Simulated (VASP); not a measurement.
# PbSe (Fm-3m) in VASP: settings compared

PbSe is run at these levels: HSE06, PBEsol; tasks: single point.

Program: VASP 6.6.1. These are calculated values, not measurements. Logs are shortened: lines on timing, memory, paths and dates and some standing lists are left out, and cuts for length are marked.

## Step 1: The cell of the first run

It takes space group Fm-3m (No. 225, cubic). Conventional cell: a = 6.100 Å, b = 6.100 Å, c = 6.100 Å, α = 90.00°, β = 90.00°, γ = 90.00°. Se (site symmetry m-3m) has 6 Pb at 3.05 Å within 4.0 Å. Within 4.0 Å of Pb (site symmetry m-3m) lie 6 Se at 3.05 Å.

## Step 2: Single point, HSE06

Input file POSCAR:

```
PbSe
1.0
   12.2000000000      0.0000000000      0.0000000000
    0.0000000000     12.2000000000      0.0000000000
    0.0000000000      0.0000000000     12.2000000000
Se Pb
32 32
Direct
    0.2500000000      0.0000000000      0.0000000000
    0.2500000000      0.0000000000      0.5000000000
    0.2500000000      0.5000000000      0.0000000000
    0.2500000000      0.5000000000      0.5000000000
    0.7500000000      0.0000000000      0.0000000000
    0.7500000000      0.0000000000      0.5000000000
    0.7500000000      0.5000000000      0.0000000000
    0.7500000000      0.5000000000      0.5000000000
    0.0000000000      0.2500000000      0.0000000000
    0.0000000000      0.2500000000      0.5000000000
    0.0000000000      0.7500000000      0.0000000000
    0.0000000000      0.7500000000      0.5000000000
    0.5000000000      0.2500000000      0.0000000000
    0.5000000000      0.2500000000      0.5000000000
    0.5000000000      0.7500000000      0.0000000000
    0.5000000000      0.7500000000      0.5000000000
    0.0000000000      0.0000000000      0.2500000000
    0.0000000000      0.0000000000      0.7500000000
    0.0000000000      0.5000000000      0.2500000000
    0.0000000000      0.5000000000      0.7500000000
    0.5000000000      0.0000000000      0.2500000000
    0.5000000000      0.0000000000      0.7500000000
    0.5000000000      0.5000000000      0.2500000000
    0.5000000000      0.5000000000      0.7500000000
    0.2500000000      0.2500000000      0.2500000000
    0.2500000000      0.2500000000      0.7500000000
    0.2500000000      0.7500000000      0.2500000000
    0.2500000000      0.7500000000      0.7500000000
    0.7500000000      0.2500000000      0.2500000000
    0.7500000000      0.2500000000      0.7500000000
    0.7500000000      0.7500000000      0.2500000000
    0.7500000000      0.7500000000      0.7500000000
    0.0000000000      0.0000000000      0.0000000000
    0.0000000000      0.0000000000      0.5000000000
    0.0000000000      0.5000000000      0.0000000000
    0.0000000000      0.5000000000      0.5000000000
    0.5000000000      0.0000000000      0.0000000000
    0.5000000000      0.0000000000      0.5000000000
    0.5000000000      0.5000000000      0.0000000000
    0.5000000000      0.5000000000      0.5000000000
    0.2500000000      0.2500000000      0.0000000000
    0.2500000000      0.2500000000      0.5000000000
    0.2500000000      0.7500000000      0.0000000000
    0.2500000000      0.7500000000      0.5000000000
    0.7500000000      0.2500000000      0.0000000000
    0.7500000000      0.2500000000      0.5000000000
    0.7500000000      0.7500000000      0.0000000000
    0.7500000000      0.7500000000      0.5000000000
    0.2500000000      0.0000000000      0.2500000000
    0.2500000000      0.0000000000      0.7500000000
    0.2500000000      0.5000000000      0.2500000000
    0.2500000000      0.5000000000      0.7500000000
    0.7500000000      0.0000000000      0.2500000000
    0.7500000000      0.0000000000      0.7500000000
    0.7500000000      0.5000000000      0.2500000000
    0.7500000000      0.5000000000      0.7500000000
    0.0000000000      0.2500000000      0.2500000000
    0.0000000000      0.2500000000      0.7500000000
    0.0000000000      0.7500000000      0.2500000000
    0.0000000000      0.7500000000      0.7500000000
    0.5000000000      0.2500000000      0.2500000000
    0.5000000000      0.2500000000      0.7500000000
    0.5000000000      0.7500000000      0.2500000000
    0.5000000000      0.7500000000      0.7500000000
```

Input file INCAR.step1:

```
SYSTEM = PbSe
PREC = Accurate
ENCUT = 520
EDIFF = 1E-5
ISMEAR = -1
SIGMA = 0.05
LREAL = Auto
LASPH = .TRUE.
NELM = 100
ALGO = Normal
ISIF = 2
LWAVE = .TRUE.
LCHARG = .FALSE.
GGA = PE
NBANDS = 358
NCORE = 2
```

Input file INCAR.step2:

```
SYSTEM = PbSe
PREC = Accurate
ENCUT = 520
EDIFF = 1E-7
ISMEAR = -1
SIGMA = 0.05
LREAL = Auto
LASPH = .TRUE.
NELM = 100
ALGO = Normal
ISIF = 2
LWAVE = .FALSE.
LCHARG = .FALSE.
GGA = PE
LHFCALC = .TRUE.
HFSCREEN = 0.2079
PRECFOCK = Fast
ISTART = 1
NBANDS = 358
```

Input file KPOINTS:

```
Automatic mesh
0
G
  1 1 1
  0 0 0
```

Potentials or basis: VASP PAW PBE potentials, release 64 (Se, Pb_d).

Run with:

```bash
$ cat potpaw_PBE.64/Se/POTCAR potpaw_PBE.64/Pb_d/POTCAR > POTCAR
$ cp INCAR.step1 INCAR
$ mpirun -np 8 vasp_gam > vasp.out
$ cp INCAR.step2 INCAR
$ mpirun -np 8 vasp_gam > vasp.out
```

OUTCAR:

```text
SYSTEM = PbSe
   PREC = Accurate
   ENCUT = 520
   EDIFF = 1E-7
   ISMEAR = -1
   LREAL = Auto
   LASPH = .TRUE.
   NELM = 100
   ISIF = 2
   GGA = PE
   LHFCALC = .TRUE.
   HFSCREEN = 0.2079
   PRECFOCK = Fast
   ISTART = 1

 ion  position               nearest neighbor table
   1  0.250  0.000  0.000-  33 3.05  37 3.05  41 3.05  43 3.05  49 3.05  50 3.05
   2  0.250  0.000  0.500-  34 3.05  38 3.05  42 3.05  44 3.05  49 3.05  50 3.05
   3  0.250  0.500  0.000-  35 3.05  39 3.05  41 3.05  43 3.05  51 3.05  52 3.05
   4  0.250  0.500  0.500-  36 3.05  40 3.05  42 3.05  44 3.05  51 3.05  52 3.05
   5  0.750  0.000  0.000-  33 3.05  37 3.05  45 3.05  47 3.05  53 3.05  54 3.05
   6  0.750  0.000  0.500-  34 3.05  38 3.05  46 3.05  48 3.05  53 3.05  54 3.05
[... 56 lines left out ...]
  63  0.500  0.750  0.250-  15 3.05  16 3.05  21 3.05  23 3.05  27 3.05  31 3.05
  64  0.500  0.750  0.750-  15 3.05  16 3.05  22 3.05  24 3.05  28 3.05  32 3.05

  LATTYP: Found a simple cubic cell.
 ALAT       =    12.2000000000

  Lattice vectors:

 A1 = (  12.2000000000,   0.0000000000,   0.0000000000)
 A2 = (   0.0000000000,  12.2000000000,   0.0000000000)
 A3 = (   0.0000000000,   0.0000000000,  12.2000000000)

Analysis of symmetry for initial positions (statically):
=====================================================================
 Subroutine PRICEL returns following result:

  LATTYP: Found a face centered cubic cell.
 ALAT       =     6.1000000000

  Lattice vectors:

 A1 = (   3.0500000000,  -3.0500000000,   0.0000000000)
 A2 = (   3.0500000000,   0.0000000000,   3.0500000000)
 A3 = (   0.0000000000,  -3.0500000000,   3.0500000000)

  32 primitive cells build up your supercell.

 Routine SETGRP: Setting up the symmetry group for a
 simple cubic supercell.

 Subroutine GETGRP returns: Found 48 space group operations
 (whereof 48 operations were pure point group operations)
 out of a pool of 48 trial point group operations.

The static configuration has the point symmetry O_h .

Analysis of symmetry for dynamics (positions and initial velocities):
=====================================================================
 Subroutine PRICEL returns following result:

  LATTYP: Found a face centered cubic cell.
 ALAT       =     6.1000000000

  Lattice vectors:

 A1 = (   3.0500000000,  -3.0500000000,   0.0000000000)
 A2 = (   3.0500000000,   0.0000000000,   3.0500000000)
 A3 = (   0.0000000000,  -3.0500000000,   3.0500000000)

  32 primitive cells build up your supercell.

 Routine SETGRP: Setting up the symmetry group for a
 simple cubic supercell.

 Subroutine GETGRP returns: Found 48 space group operations
 (whereof 48 operations were pure point group operations)
 out of a pool of 48 trial point group operations.

The dynamic configuration has the point symmetry O_h .

 Subroutine INISYM returns: Found 48 space group operations
 (whereof 48 operations are pure point group operations),
 and found    32 'primitive' translations

----------------------------------------------------------------------------------------

                                     Primitive cell

  volume of cell :      56.7452

  direct lattice vectors                    reciprocal lattice vectors
     3.050000000 -3.050000000  0.000000000     0.163934426 -0.163934426 -0.163934426
     3.050000000  0.000000000  3.050000000     0.163934426  0.163934426  0.163934426
     0.000000000 -3.050000000  3.050000000    -0.163934426 -0.163934426  0.163934426

  length of vectors
     4.313351365  4.313351365  4.313351365     0.283942755  0.283942755  0.283942755

  position of ions in fractional coordinates (direct lattice)
     0.500000000  0.500000000  0.500000000
     0.000000000  0.000000000  0.000000000

  ion indices of the primitive-cell ions
   primitive index   ion index
                 1           1
                 2          33

----------------------------------------------------------------------------------------

 KPOINTS: Automatic mesh

Automatic generation of k-mesh.
 Grid dimensions read from file:
 generate k-points for:    1    1    1

 Generating k-lattice:

  Cartesian coordinates                     Fractional coordinates (reciprocal lattice)
     0.081967213  0.000000000  0.000000000     1.000000000  0.000000000  0.000000000
     0.000000000  0.081967213  0.000000000     0.000000000  1.000000000  0.000000000
     0.000000000  0.000000000  0.081967213     0.000000000  0.000000000  1.000000000

  Length of vectors
     0.081967213  0.081967213  0.081967213

  Shift w.r.t. Gamma in fractional coordinates (k-lattice)
     0.000000000  0.000000000  0.000000000

 Subroutine IBZKPT returns following result:
 ===========================================

 Found      1 irreducible k-points:

 Following reciprocal coordinates:
            Coordinates               Weight
  0.000000  0.000000  0.000000      1.000000
   k-points           NKPTS =      1   k-points in BZ     NKDIM =      1   number of bands    NBANDS=    360
   number of dos      NEDOS =    301   number of ions     NIONS =     64
   total plane-waves  NPLWV = 884736
   dimension x,y,z NGX =    96 NGY =   96 NGZ =   96
   dimension x,y,z NGXF=   192 NGYF=  192 NGZF=  192
   ions per type =              32  32
   NGX,Y,Z   is equivalent  to a cutoff of  13.08, 13.08, 13.08 a.u.
   NGXF,Y,Z  is equivalent  to a cutoff of  26.16, 26.16, 26.16 a.u.
 SYSTEM =  PbSe
   PREC   = accura    normal or accurate (medium, high low for compatibility)
   ISTART =      1    job   : 0-new  1-cont  2-samecut
   ICHARG =      0    charge: 1-file 2-atom 10-const
   ISPIN  =      1    spin polarized calculation?
   LNONCOLLINEAR =      F non collinear calculations
   LSORBIT =      F    spin-orbit coupling
   LASPH  =      T    aspherical Exc in radial PAW
   ENCUT  =  520.0 eV  38.22 Ry    6.18 a.u.  22.68 22.68 22.68*2*pi/ulx,y,z
   NELM   =    100;   NELMIN=  2; NELMDL=  0     # of ELM steps
   EDIFF  = 0.1E-06   stopping-criterion for ELM
   LREAL  =      T    real-space projection
   EDIFFG = 0.1E-05   stopping-criterion for IOM
   NSW    =      0    number of steps for IOM
   IBRION =     -1    ionic relax: 0-MD 1-quasi-New 2-CG
   NFREE  =      0    steps in history (QN), initial steepest desc. (CG)
   ISIF   =      2    stress and relaxation
   ISYM   =      3    0-nonsym 1-usesym 2-fastsym
   POTIM  = 0.5000    time-step for ionic-motion
   TEBEG  =    0.0;   TEEND  =   0.0 temperature during run
   PSTRESS=    0.0 pullay stress
   NELECT =     640.0000    total number of electrons
   NUPDOWN=      -1.0000    fix difference up-down
   EMIN   =  10.00;   EMAX   =-10.00  energy-range for DOS
   EFERMI =   0.00;   METHOD = LEGACY
   ISMEAR =    -1;   SIGMA  =   0.05  broadening in eV -4-tet -1-fermi 0-gaus
   EFERMI_NEDOS =   21; number of points for ismear=-14 and -15
   IALGO  =     38    algorithm
   IMIX   =      1    mixing-type and parameters
     AMIX     =   0.40;   BMIX     =  1.00
     AMIX_MAG =   1.60;   BMIX_MAG =  1.00
  volume/ion in A,a.u.               =      28.37       191.47
  Fermi-wavevector in a.u.,A,eV,Ry     =   1.156401  2.185280 18.194560  1.337262
  Thomas-Fermi vector in A             =   2.293021
   LORBIT       =      0    0 simple, 1 ext, 2 COOP (PROOUT), +10 PAW based schemes
   GGA     = PE    functional components
   LHFCALC =     T    Hartree Fock is set to
   PRECFOCK=fast      Normal, Fast or Accurate (Low or Medium for compatibility)
   ENCUT4O =  -1.0   cutoff for four orbital integrals eV
   NKREDX  =     1    reduce k-point grid by
   NKREDY  =     1    reduce k-point grid by
   NKREDZ  =     1    reduce k-point grid by
   AEXX    =    0.2500 exact exchange contribution
   HFSCREEN=    0.2079 screening length (either q_TF or 0.3 A-1)
   HFSCREENC=   0.2079 screening length for correlation (either q_TF or 0.3 A-1)
   ENCUTFOCK=  -1.0 apply spherical cutoff to Coloumb kernel
   IVDW    =     0    specifies the selected vdW correction
   LEPSILON=     F    determine dielectric tensor
   LRPA    =     F    only Hartree local field effects (RPA)
 non-spin polarized calculation
  energy-cutoff  :      520.00
  volume of cell :     1815.85
 maximum number of plane-waves:     24443
 NGX is ok and might be reduce to    90

 number of electron     640.0000118 magnetization

 Free energy of the ion-electron system (eV)
  ---------------------------------------------------
  ext. energy  EPLUGINS =         0.00000000
  ---------------------------------------------------
  free energy    TOTEN  =      -291.99912844 eV

  energy without entropy =     -291.99454895  energy(sigma->0) =     -291.99683869

 E-fermi :   5.2858     XC(G=0):  -7.9564

 val. band max:        4.9220645501   @ k =   0.0000   0.0000   0.0000
 cond. band min:       5.6496340946   @ k =   0.0000   0.0000   0.0000
 fundamental gap:      0.7275695445
 Fermi energy:         5.2858493079

 k-point     1 :       0.0000    0.0000    0.0000
  band No.  band energies     occupation
      1     -13.9373      2.00000
      2     -13.9373      2.00000
      3     -13.9373      2.00000
      4     -13.8984      2.00000
      5     -13.8984      2.00000
      6     -13.8984      2.00000
[... 324 lines left out ...]
    331       6.8202      0.00000
    332       6.8202      0.00000
 [bands above 332 left out]

------------------------ aborting loop because EDIFF is reached ----------------------------------------

  FORCE on cell =-STRESS in cart. coord.  units (eV):
  Direction    XX          YY          ZZ          XY          YZ          ZX
  --------------------------------------------------------------------------------------
  -------------------------------------------------------------------------------------
  Total       51.9158621     51.9158621     51.9158621     -0.0000000     -0.0000000      0.0000000
  in kB       45.8069273     45.8069273     45.8069273     -0.0000000     -0.0000000      0.0000000
  external PRESSURE =      45.8069273 kB  Pullay stress =       0.0000000 kB

 VOLUME and BASIS-vectors are now :
 -----------------------------------------------------------------------------
  energy-cutoff  :      520.00
  volume of cell :     1815.85
      direct lattice vectors                 reciprocal lattice vectors
    12.200000000  0.000000000  0.000000000     0.081967213  0.000000000  0.000000000
     0.000000000 12.200000000  0.000000000     0.000000000  0.081967213  0.000000000
     0.000000000  0.000000000 12.200000000     0.000000000  0.000000000  0.081967213

 POSITION                                       TOTAL-FORCE (eV/Angst)
 -----------------------------------------------------------------------------------
      3.05000      0.00000      0.00000        -0.000000     -0.000000      0.000000
      3.05000      0.00000      6.10000        -0.000000      0.000000     -0.000000
      3.05000      6.10000      0.00000        -0.000000      0.000000     -0.000000
      3.05000      6.10000      6.10000         0.000000     -0.000000     -0.000000
      9.15000      0.00000      0.00000         0.000000      0.000000     -0.000000
      9.15000      0.00000      6.10000         0.000000      0.000000     -0.000000
[... 56 lines left out ...]
      6.10000      9.15000      3.05000        -0.000000     -0.000000      0.000000
      6.10000      9.15000      9.15000         0.000000      0.000000      0.000000
 -----------------------------------------------------------------------------------
    total drift:                               -0.000013      0.000005     -0.000000

  FREE ENERGIE OF THE ION-ELECTRON SYSTEM (eV)
  ---------------------------------------------------
  free  energy   TOTEN  =      -291.9991284384 eV

  energy  without entropy=     -291.9945489482  energy(sigma->0) =     -291.99683869
```

Run time: 31 min. Hardware: 8 MPI ranks of AMD EPYC 7R13 (Zen 3), shared host; peak memory 0.98 GiB.

What came out:

```
Free energy : -291.9991 eV
Pressure    : 4.6 GPa
```

Caveat: the k points lie up to 0.52 Å⁻¹ apart; this odd mesh misses L, so gap, dielectric constants and Born charges aren't listed; the PAW data sets were made with another functional, which shifts forces and pressure a little; spin-orbit coupling is left out, which moves the levels of the heavy elements.

(Part 1 of 2 ends here.)
